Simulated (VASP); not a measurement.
# SiGe2 in VASP: further runs, part 2 of 2

VASP 6.6.1. Earlier steps stand in the parts before.

## (3) Single point, PBE+D3(BJ), collinear spin

The input, INCAR:

```
PREC = Accurate
ENCUT = 410
EDIFF = 1E-6
ISMEAR = 0
SIGMA = 0.1
LREAL = F
LASPH = T
NELM = 200
ALGO = Normal
ISIF = 2
LWAVE = F
LCHARG = T
ISPIN = 2
MAGMOM = 0 0 2
LORBIT = 11
LDIPOL = T
IDIPOL = 3
DIPOL = 0.5 0.5 0.297
GGA = PE
IVDW = 12
LELF = T
LVHAR = T
LVACPOTAV = T
NBANDS = 27
GGA_COMPAT = F
NELMDL = -8
```

The input, KPOINTS:

```
Automatic mesh
0
Gamma
  9 9 1
```

The input, POSCAR:

```
SiGe2
1.0
    4.0226895335      0.0000000000      0.0000000000
   -2.0113447668      3.4837513276      0.0000000000
    0.0000000000      0.0000000000     17.7842610211
Ge Si
2 1
Direct
    0.3333333333      0.6666666667      0.2633936274
    0.6666666667      0.3333333333      0.2249179764
    0.5555555556      0.7777777778      0.4039673626
```

Potentials or basis: VASP PAW PBE potentials, release 64 (Ge_d, Si).

The run is started by

```
> cat potpaw_PBE.64/Ge_d/POTCAR potpaw_PBE.64/Si/POTCAR > POTCAR
> mpirun -np 1 vasp_std > vasp.out
```

OUTCAR:

```text
PREC = Accurate
   ENCUT = 410
   EDIFF = 1E-6
   ISMEAR = 0
   LREAL = F
   LASPH = T
   NELM = 200
   ISIF = 2
   ISPIN = 2
   LORBIT = 11
   GGA = PE
   IVDW = 12
   NELMDL = -8
 IVDW          = 12

 ion  position               nearest neighbor table
   1  0.333  0.667  0.263-   2 2.42   2 2.42   2 2.42   3 2.62
   2  0.667  0.333  0.225-   1 2.42   1 2.42   1 2.42
   3  0.556  0.778  0.404-   1 2.62

  LATTYP: Found a hexagonal cell.
 ALAT       =     4.0226895335
 C/A-ratio  =     4.4209877180

  Lattice vectors:

 A1 = (   4.0226895335,   0.0000000000,   0.0000000000)
 A2 = (  -2.0113447668,   3.4837513276,   0.0000000000)
 A3 = (   0.0000000000,   0.0000000000,  17.7842610211)

Analysis of symmetry for initial positions (statically):
=====================================================================
 Subroutine PRICEL returns:
 Original cell was already a primitive cell.

 Routine SETGRP: Setting up the symmetry group for a
 hexagonal supercell.

 Subroutine GETGRP returns: Found  2 space group operations
 (whereof  2 operations were pure point group operations)
 out of a pool of 24 trial point group operations.

The static configuration has the point symmetry C_1h.

Analysis of symmetry for dynamics (positions and initial velocities):
=====================================================================
 Subroutine PRICEL returns:
 Original cell was already a primitive cell.

 Routine SETGRP: Setting up the symmetry group for a
 hexagonal supercell.

 Subroutine GETGRP returns: Found  2 space group operations
 (whereof  2 operations were pure point group operations)
 out of a pool of 24 trial point group operations.

The dynamic configuration has the point symmetry C_1h.

Analysis of structural, dynamic, and magnetic symmetry:
=====================================================================
 Subroutine PRICEL returns:
 Original cell was already a primitive cell.

 Routine SETGRP: Setting up the symmetry group for a
 hexagonal supercell.

 Subroutine GETGRP returns: Found  2 space group operations
 (whereof  2 operations were pure point group operations)
 out of a pool of 24 trial point group operations.

The overall configuration has the point symmetry C_1h.

 Subroutine INISYM returns: Found  2 space group operations
 (whereof  2 operations are pure point group operations),
 and found     1 'primitive' translations

----------------------------------------------------------------------------------------

                                     Primitive cell

  volume of cell :     249.2295

  direct lattice vectors                    reciprocal lattice vectors
     4.022689534  0.000000000  0.000000000     0.248589903  0.143523447  0.000000000
    -2.011344767  3.483751328  0.000000000     0.000000000  0.287046895  0.000000000
     0.000000000  0.000000000 17.784261021     0.000000000  0.000000000  0.056229494

  length of vectors
     4.022689534  4.022689534 17.784261021     0.287046895  0.287046895  0.056229494

  position of ions in fractional coordinates (direct lattice)
     0.333333333  0.666666667  0.263393627
     0.666666667  0.333333333  0.224917976
     0.555555556  0.777777778  0.403967363

  ion indices of the primitive-cell ions
   primitive index   ion index
[... 74 lines left out ...]
   EDIFF  = 0.1E-05   stopping-criterion for ELM
   LREAL  =      F    real-space projection
   EDIFFG = 0.1E-04   stopping-criterion for IOM
   NSW    =      0    number of steps for IOM
   IBRION =     -1    ionic relax: 0-MD 1-quasi-New 2-CG
   NFREE  =      0    steps in history (QN), initial steepest desc. (CG)
   ISIF   =      2    stress and relaxation
   ISYM   =      2    0-nonsym 1-usesym 2-fastsym
   POTIM  = 0.5000    time-step for ionic-motion
   TEBEG  =    0.0;   TEEND  =   0.0 temperature during run
   PSTRESS=    0.0 pullay stress
   NELECT =      32.0000    total number of electrons
   NUPDOWN=      -1.0000    fix difference up-down
   EMIN   =  10.00;   EMAX   =-10.00  energy-range for DOS
   EFERMI =   0.00;   METHOD = LEGACY
   ISMEAR =     0;   SIGMA  =   0.10  broadening in eV -4-tet -1-fermi 0-gaus
   EFERMI_NEDOS =   21; number of points for ismear=-14 and -15
   IALGO  =     38    algorithm
   IMIX   =      4    mixing-type and parameters
     AMIX     =   0.40;   BMIX     =  1.00
     AMIX_MAG =   1.60;   BMIX_MAG =  1.00
  volume/ion in A,a.u.               =      83.08       560.63
  Fermi-wavevector in a.u.,A,eV,Ry     =   0.825895  1.560716  9.280575  0.682103
  Thomas-Fermi vector in A             =   1.937833
   LORBIT       =     11    0 simple, 1 ext, 2 COOP (PROOUT), +10 PAW based schemes
   GGA     = PE    functional components
   LHFCALC =     F    Hartree Fock is set to
   AEXX    =    0.0000 exact exchange contribution
   IVDW    =    12    specifies the selected vdW correction
   LEPSILON=     F    determine dielectric tensor
   LRPA    =     F    only Hartree local field effects (RPA)
 spin polarized calculation
 Gauss-broadening in eV      SIGMA  =   0.10
  energy-cutoff  :      410.00
  volume of cell :      249.23
 maximum number of plane-waves:      4751
   NGX = 13   NGY = 13   NGZ = 59

 dipolmoment           0.000000      0.000000     -0.000299 electrons x Angstroem

 number of electron      32.0000024 magnetization       0.0000401

 dipolmoment           0.000000      0.000000      0.037478 electrons x Angstroem

 Free energy of the ion-electron system (eV)
  ---------------------------------------------------
  ext. energy  EPLUGINS =         0.00000000
  ---------------------------------------------------
  free energy    TOTEN  =       -11.31570969 eV

  energy without entropy =      -11.30395737  energy(sigma->0) =      -11.30983353

 E-fermi :  -1.6313     XC(G=0):  -3.6386

 val. band max:       -1.6440141165   @ k =  -0.1111  -0.4444   0.0000
 cond. band min:      -1.5918701549   @ k =   0.0000   0.0000   0.0000
 fundamental gap:      0.0521439616
 Fermi energy:        -1.6312571664

 spin component 1

 k-point     1 :       0.0000    0.0000    0.0000
  band No.  band energies     occupation
      1     -26.5139      1.00000
      2     -26.5124      1.00000
      3     -26.4833      1.00000
      4     -26.4483      1.00000
      5     -26.4411      1.00000
      6     -26.2549      1.00000
[... 709 lines left out ...]
     26       5.7663      0.00000
     27       6.0921      0.00000

 [... further k-points ...]

 spin component 2

 k-point     1 :       0.0000    0.0000    0.0000
  band No.  band energies     occupation
      1     -26.5139      1.00000
      2     -26.5124      1.00000
      3     -26.4833      1.00000
      4     -26.4483      1.00000
      5     -26.4411      1.00000
      6     -26.2549      1.00000
[... 709 lines left out ...]
     26       5.7826      0.00000
     27       6.1016      0.00000

 [... further k-points ...]

------------------------ aborting loop because EDIFF is reached ----------------------------------------

 Edisp (eV)   -0.61510

 E8    (eV) :    -0.2833

  FORCE on cell =-STRESS in cart. coord.  units (eV):
  Direction    XX          YY          ZZ          XY          YZ          ZX
  --------------------------------------------------------------------------------------
  -------------------------------------------------------------------------------------
  Total      -1.43140    -1.35051    -3.07055    -0.07005    -0.41780    -0.72366
  in kB      -9.20180    -8.68179   -19.73909    -0.45035    -2.68586    -4.65204
  external pressure =      -12.54 kB  Pullay stress =        0.00 kB

 VOLUME and BASIS-vectors are now :
 -----------------------------------------------------------------------------
  energy-cutoff  :      410.00
  volume of cell :      249.23
      direct lattice vectors                 reciprocal lattice vectors
     4.022689534  0.000000000  0.000000000     0.248589903  0.143523447  0.000000000
    -2.011344767  3.483751328  0.000000000     0.000000000  0.287046895  0.000000000
     0.000000000  0.000000000 17.784261021     0.000000000  0.000000000  0.056229494

 POSITION                                       TOTAL-FORCE (eV/Angst)
 -----------------------------------------------------------------------------------
     -0.00000      2.32250      4.68426         0.355327      0.205148      1.330582
      2.01134      1.16125      4.00000        -0.051633     -0.029810     -0.118352
      0.67045      2.70958      7.18426        -0.303694     -0.175338     -1.212230
 -----------------------------------------------------------------------------------
    total drift:                               -0.000028     -0.000015     -0.002462

  FREE ENERGIE OF THE ION-ELECTRON SYSTEM (eV)
  ---------------------------------------------------
  free  energy   TOTEN  =       -11.9308053178 eV

  energy  without entropy=      -11.9190529985  energy(sigma->0) =      -11.92492916

 vacuum level on the upper side and lower side of the slab         2.767         2.283

 total charge

# of ion       s       p       d       tot
------------------------------------------
    1        1.138   1.226  10.024  12.388
    2        1.194   1.125  10.008  12.327
    3        0.940   0.533   0.000   1.473
--------------------------------------------------
tot          3.272   2.884  20.032  26.188

 magnetization (x)

# of ion       s       p       d       tot
------------------------------------------
    1        0.000   0.000   0.000   0.000
    2        0.000   0.000  -0.000   0.000
    3       -0.000   0.000   0.000   0.000
--------------------------------------------------
tot          0.000   0.000   0.000   0.000
```

Run time: 12 min. Hardware: 1 thread of Oxide Virtual Turin-like, shared host; peak memory 0.43 GiB.

What came out:

| Item | Value |
| --- | --- |
| Free energy | -11.9308 eV |
| Largest force | 1.392 eV/Å |
| Band gap on the k mesh | zero (filled and empty bands overlap) |
| Net moment | 0.00 μB per cell |
| Valence electrons inside the program's atomic spheres | Ge 12.39, 12.33; Si 1.47 |
| Dispersion energy per atom | -0.205 eV |

Forces in eV/Å, atoms in the order of the input:
```
Ge   0.355  0.205  1.331
Ge  -0.052 -0.030 -0.118
Si  -0.304 -0.175 -1.212
```

Levels at points of the mesh, in eV from the Fermi level:
Spin up:
```csv
k point,band 13,band 14,band 15,band 16,band 17,band 18,band 19,band 20
"(0.00, 0.00, 0.00)",-3.84,-0.96,-0.95,0.04,0.33,2.00,2.32,3.40
```
Spin down:
```csv
k point,band 14,band 15,band 16,band 17,band 18,band 19
"(0.00, 0.00, 0.00)",-0.96,-0.95,0.04,0.33,2.00,2.32
```

The gap in the log of VASP goes by the Fermi energy; the results here count the filled bands.